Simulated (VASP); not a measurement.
# In3Se (P1) in VASP: single point with PBE

Aim: the single point of In3Se with PBE.

Everything below comes from runs of VASP 6.6.1. Logs are shortened: lines on timing, memory, paths and dates and some standing lists are left out, and cuts for length are marked.

**1. The cell of the first run**

The typed cell holds 4 atoms: a = 4.409 Å, b = 5.188 Å, c = 5.185 Å, α = 79.30°, β = 85.17°, γ = 94.83°.

**2. Single point, PBE**

Input file INCAR:

```
SYSTEM = In3Se
  PREC = Accurate
  ENCUT = 520
  EDIFF = 1E-6
  ISMEAR = 0
  SIGMA = 0.1
  LREAL = .False.
  LASPH = .True.
  NELM = 100
  ALGO = Normal
  ISIF = 2
  LWAVE = .False.
  LCHARG = .True.
  GGA = PE
  LELF = .True.
  LVHAR = .True.
  NBANDS = 30
```

Input file KPOINTS:

```
Automatic mesh
0
Gamma
  4 4 4
  0 0 0
```

Input file POSCAR:

```
In3Se
1.0
    4.3985175769     -0.2122784948      0.2123330724
   -0.2122784948      5.1607425003      0.4882863418
    0.2123330724      0.4882863418      5.1574873265
In Se
3 1
Direct
    0.0668619606      0.5082133416      0.5003239937
    0.5359900061      0.0619103413      0.4374717424
    0.5359028749      0.5712045711     -0.0532665831
    0.0078320062     -0.0643821042      0.0728681602
```

Potentials or basis: VASP PAW PBE potentials, release 64 (In_d, Se).

The run is started by

```bash
$ cat potpaw_PBE.64/In_d/POTCAR potpaw_PBE.64/Se/POTCAR > POTCAR
$ mpirun -np 1 vasp_std > vasp.out
```

OUTCAR:

```text
SYSTEM = In3Se
   PREC = Accurate
   ENCUT = 520
   EDIFF = 1E-6
   ISMEAR = 0
   LREAL = .False.
   LASPH = .True.
   NELM = 100
   ISIF = 2
   GGA = PE

 ion  position               nearest neighbor table
   1  0.067  0.508  0.500-   4 2.88   3 3.23   2 3.23   3 3.27   2 3.27   3 3.34   2 3.34   3 3.84
                             2 3.84
   2  0.536  0.062  0.437-   4 2.89   4 3.22   1 3.23   1 3.27   3 3.31   3 3.31   1 3.34   1 3.84
                             3 3.92
   3  0.536  0.571  0.947-   4 2.89   4 3.22   1 3.23   1 3.27   2 3.31   2 3.31   1 3.34   1 3.84
                             2 3.92
   4  0.008  0.936  0.073-   1 2.88   3 2.89   2 2.89   3 3.22   2 3.22

  LATTYP: Found a triclinic cell.
 ALAT       =     5.1848996527
 B/A-ratio  =     1.2568924816
 C/A-ratio  =     1.6245898926
 COS(alpha) =     0.0096068764
 COS(beta)  =     0.5452976378
 COS(gamma) =     0.7386303247

  Lattice vectors:

 A1 = (   0.2123330724,   0.4882863418,   5.1574873265)
 A2 = (  -4.1861845045,   0.7005648366,   4.9451542541)
 A3 = (   4.8231291441,  -4.8847346533,   4.8815340571)

Analysis of symmetry for initial positions (statically):
=====================================================================
 Subroutine PRICEL returns:
 Original cell was already a primitive cell.

 Routine SETGRP: Setting up the symmetry group for a
 triclinic supercell.

 Subroutine GETGRP returns: Found  1 space group operations
 (whereof  1 operations were pure point group operations)
 out of a pool of  2 trial point group operations.

The static configuration has the point symmetry C_1 .

Analysis of symmetry for dynamics (positions and initial velocities):
=====================================================================
 Subroutine PRICEL returns:
 Original cell was already a primitive cell.

 Routine SETGRP: Setting up the symmetry group for a
 triclinic supercell.

 Subroutine GETGRP returns: Found  1 space group operations
 (whereof  1 operations were pure point group operations)
 out of a pool of  2 trial point group operations.

The dynamic configuration has the point symmetry C_1 .

 Subroutine INISYM returns: Found  1 space group operations
 (whereof  1 operations are pure point group operations),
 and found     1 'primitive' translations

----------------------------------------------------------------------------------------

                                     Primitive cell

  volume of cell :     115.5152

  direct lattice vectors                    reciprocal lattice vectors
     4.398517577 -0.212278495  0.212333072     0.228351300  0.010375286 -0.010383476
    -0.212278495  5.160742500  0.488286342     0.010375286  0.195993411 -0.018982872
     0.212333072  0.488286342  5.157487327    -0.010383476 -0.018982872  0.196117560

  length of vectors
     4.408753153  5.188135394  5.184899653     0.228822593  0.197183704  0.197307535

  position of ions in fractional coordinates (direct lattice)
     0.066861961  0.508213342  0.500323994
     0.535990006  0.061910341  0.437471742
     0.535902875  0.571204571  0.946733417
     0.007832006  0.935617896  0.072868160

  ion indices of the primitive-cell ions
   primitive index   ion index
                 1           1
                 2           2
                 3           3
                 4           4

----------------------------------------------------------------------------------------

 KPOINTS: Automatic mesh

Automatic generation of k-mesh.
 Grid dimensions read from file:
 generate k-points for:    4    4    4

 Generating k-lattice:

  Cartesian coordinates                     Fractional coordinates (reciprocal lattice)
     0.057087825  0.002593822 -0.002595869     0.250000000 -0.000000000  0.000000000
     0.002593822  0.048998353 -0.004745718    -0.000000000  0.250000000  0.000000000
    -0.002595869 -0.004745718  0.049029390    -0.000000000 -0.000000000  0.250000000

  Length of vectors
     0.057205648  0.049295926  0.049326884

  Shift w.r.t. Gamma in fractional coordinates (k-lattice)
     0.000000000  0.000000000  0.000000000

 Subroutine IBZKPT returns following result:
 ===========================================

 Found     36 irreducible k-points:

 Following reciprocal coordinates:
            Coordinates               Weight
  0.000000  0.000000  0.000000      1.000000
  0.250000 -0.000000  0.000000      2.000000
  0.500000 -0.000000  0.000000      1.000000
 -0.000000  0.250000 -0.000000      2.000000
  0.250000  0.250000  0.000000      2.000000
  0.500000  0.250000 -0.000000      2.000000
[... 16 lines left out ...]
  0.000000 -0.250000  0.250000      2.000000
  0.250000 -0.250000  0.250000      2.000000
 [... further k-points ...]
   k-points           NKPTS =     36   k-points in BZ     NKDIM =     36   number of bands    NBANDS=     30
   number of dos      NEDOS =    301   number of ions     NIONS =      4
   total plane-waves  NPLWV =  57600
   dimension x,y,z NGX =    36 NGY =   40 NGZ =   40
   dimension x,y,z NGXF=    72 NGYF=   80 NGZF=   80
   ions per type =               3   1
   NGX,Y,Z   is equivalent  to a cutoff of  13.57, 12.82, 12.83 a.u.
   NGXF,Y,Z  is equivalent  to a cutoff of  27.15, 25.63, 25.65 a.u.
 SYSTEM =  In3Se
   PREC   = accura    normal or accurate (medium, high low for compatibility)
   ISTART =      0    job   : 0-new  1-cont  2-samecut
   ICHARG =      2    charge: 1-file 2-atom 10-const
   ISPIN  =      1    spin polarized calculation?
   LNONCOLLINEAR =      F non collinear calculations
   LSORBIT =      F    spin-orbit coupling
   LASPH  =      T    aspherical Exc in radial PAW
   ENCUT  =  520.0 eV  38.22 Ry    6.18 a.u.   8.20  9.65  9.64*2*pi/ulx,y,z
   NELM   =    100;   NELMIN=  2; NELMDL= -5     # of ELM steps
   EDIFF  = 0.1E-05   stopping-criterion for ELM
   LREAL  =      F    real-space projection
[... 7 lines left out ...]
   TEBEG  =    0.0;   TEEND  =   0.0 temperature during run
   PSTRESS=    0.0 pullay stress
   NELECT =      45.0000    total number of electrons
   NUPDOWN=      -1.0000    fix difference up-down
   EMIN   =  10.00;   EMAX   =-10.00  energy-range for DOS
   EFERMI =   0.00;   METHOD = LEGACY
   ISMEAR =     0;   SIGMA  =   0.10  broadening in eV -4-tet -1-fermi 0-gaus
   EFERMI_NEDOS =   21; number of points for ismear=-14 and -15
   IALGO  =     38    algorithm
   IMIX   =      4    mixing-type and parameters
     AMIX     =   0.40;   BMIX     =  1.00
     AMIX_MAG =   1.60;   BMIX_MAG =  1.00
  volume/ion in A,a.u.               =      28.88       194.88
  Fermi-wavevector in a.u.,A,eV,Ry     =   1.195637  2.259426 19.450177  1.429548
  Thomas-Fermi vector in A             =   2.331597
   LORBIT       =      0    0 simple, 1 ext, 2 COOP (PROOUT), +10 PAW based schemes
   GGA     = PE    functional components
   LHFCALC =     F    Hartree Fock is set to
   AEXX    =    0.0000 exact exchange contribution
   IVDW    =     0    specifies the selected vdW correction
   LEPSILON=     F    determine dielectric tensor
   LRPA    =     F    only Hartree local field effects (RPA)
 non-spin polarized calculation
 Gauss-broadening in eV      SIGMA  =   0.10
  energy-cutoff  :      520.00
  volume of cell :      115.52
 maximum number of plane-waves:      3128
 NGX is ok and might be reduce to    36
   NGX = 17   NGY = 19   NGZ = 19

 number of electron      45.0000007 magnetization

 Free energy of the ion-electron system (eV)
  ---------------------------------------------------
  ext. energy  EPLUGINS =         0.00000000
  ---------------------------------------------------
  free energy    TOTEN  =       -11.79053342 eV

  energy without entropy =      -11.78659659  energy(sigma->0) =      -11.78856501

 E-fermi :   5.6207     XC(G=0):  -9.4698

 val. band max:        5.5217848937   @ k =   0.0000   0.0000   0.5000
 cond. band min:       5.6348765096   @ k =   0.5000   0.2500   0.2500
 fundamental gap:      0.1130916159
 Fermi energy:         5.6207263916

 k-point     1 :       0.0000    0.0000    0.0000
  band No.  band energies     occupation
      1      -9.2702      2.00000
      2      -9.2514      2.00000
      3      -9.1909      2.00000
      4      -9.1680      2.00000
      5      -9.1238      2.00000
      6      -9.1015      2.00000
[... 22 lines left out ...]
     29      10.7358      0.00000
     30      11.3503      0.00000

 k-point     2 :       0.2500   -0.0000    0.0000
  band No.  band energies     occupation
      1      -9.2502      2.00000
      2      -9.2152      2.00000
      3      -9.1504      2.00000
      4      -9.1156      2.00000
      5      -9.1028      2.00000
      6      -9.0855      2.00000
[... 22 lines left out ...]
     29      10.4519      0.00000
     30      10.7958      0.00000

 k-point     3 :       0.5000   -0.0000    0.0000
  band No.  band energies     occupation
      1      -9.1987      2.00000
      2      -9.1733      2.00000
      3      -9.1058      2.00000
      4      -9.0888      2.00000
      5      -9.0673      2.00000
      6      -9.0438      2.00000
[... 22 lines left out ...]
     29       8.6351      0.00000
     30      10.1612      0.00000

 k-point     4 :      -0.0000    0.2500   -0.0000
  band No.  band energies     occupation
      1      -9.2514      2.00000
      2      -9.2143      2.00000
      3      -9.1620      2.00000
      4      -9.1430      2.00000
      5      -9.1081      2.00000
      6      -9.0735      2.00000
[... 22 lines left out ...]
     29      11.0521      0.00000
     30      11.6778      0.00000

 k-point     5 :       0.2500    0.2500    0.0000
  band No.  band energies     occupation
      1      -9.2307      2.00000
      2      -9.1861      2.00000
      3      -9.1330      2.00000
      4      -9.1048      2.00000
      5      -9.0800      2.00000
      6      -9.0634      2.00000
[... 22 lines left out ...]
     29       9.7436      0.00000
     30      11.5878      0.00000
[... 526 lines left out ...]
     29      11.8774      0.00000
     30      12.6946      0.00000

 k-point    22 :      -0.2500    0.5000    0.2500
  band No.  band energies     occupation
      1      -9.2066      2.00000
      2      -9.1829      2.00000
      3      -9.1255      2.00000
      4      -9.0994      2.00000
      5      -9.0756      2.00000
      6      -9.0655      2.00000
[... 22 lines left out ...]
     29      11.3002      0.00000
     30      11.8133      0.00000

 k-point    23 :       0.0000   -0.2500    0.2500
  band No.  band energies     occupation
      1      -9.2158      2.00000
      2      -9.1806      2.00000
      3      -9.1315      2.00000
      4      -9.1204      2.00000
      5      -9.1075      2.00000
      6      -9.0141      2.00000
[... 22 lines left out ...]
     29      10.4526      0.00000
     30      10.6352      0.00000

 k-point    24 :       0.2500   -0.2500    0.2500
  band No.  band energies     occupation
      1      -9.2301      2.00000
      2      -9.1897      2.00000
      3      -9.1293      2.00000
      4      -9.1105      2.00000
      5      -9.1061      2.00000
      6      -9.0398      2.00000
[... 22 lines left out ...]
     29      10.9391      0.00000
     30      11.7903      0.00000

 [... further k-points ...]
[... 5 lines left out ...]
  --------------------------------------------------------------------------------------
  -------------------------------------------------------------------------------------
  Total       -0.0129666     -0.0040697      0.0006461     -0.0047055     -0.0016962     -0.0001941
  in kB       -0.1798454     -0.0564466      0.0089611     -0.0652639     -0.0235257     -0.0026923
  external PRESSURE =      -0.0757770 kB  Pullay stress =       0.0000000 kB

 VOLUME and BASIS-vectors are now :
 -----------------------------------------------------------------------------
  energy-cutoff  :      520.00
  volume of cell :      115.52
      direct lattice vectors                 reciprocal lattice vectors
     4.398517577 -0.212278495  0.212333072     0.228351300  0.010375286 -0.010383476
    -0.212278495  5.160742500  0.488286342     0.010375286  0.195993411 -0.018982872
     0.212333072  0.488286342  5.157487327    -0.010383476 -0.018982872  0.196117560

 POSITION                                       TOTAL-FORCE (eV/Angst)
 -----------------------------------------------------------------------------------
      0.29245      2.85287      2.84277         0.001610     -0.005360      0.006232
      2.43731      0.41934      2.40029        -0.000903      0.002414      0.003032
      2.43695      3.29636      5.27547        -0.000311     -0.003321     -0.003706
     -0.14869      4.86240      0.83433        -0.000396      0.006267     -0.005558
 -----------------------------------------------------------------------------------
    total drift:                               -0.000373     -0.000345      0.000085

  FREE ENERGIE OF THE ION-ELECTRON SYSTEM (eV)
  ---------------------------------------------------
  free  energy   TOTEN  =       -11.7905334206 eV

  energy  without entropy=      -11.7865965945  energy(sigma->0) =      -11.78856501
```

It took 2.2 min on 1 thread of Intel Xeon 8259CL, shared host; peak memory 0.28 GiB.

What came out:

| Item | Value |
| --- | --- |
| Free energy | -11.7905 eV |
| Pressure | 0.0 GPa |
| Largest force | 0.008 eV/Å |
| Band gap on the k mesh | zero (an odd number of electrons rules out a gap without spin polarisation) |

Forces on the atoms (eV/Å):
```
In   0.002 -0.005  0.006
In  -0.001  0.002  0.003
In   0.000 -0.003 -0.004
Se   0.000  0.006 -0.006
```

Caveat: spin-orbit coupling is left out, which moves the levels of the heavy elements.

The gap in the log of VASP goes by the Fermi energy; the results here count the filled bands.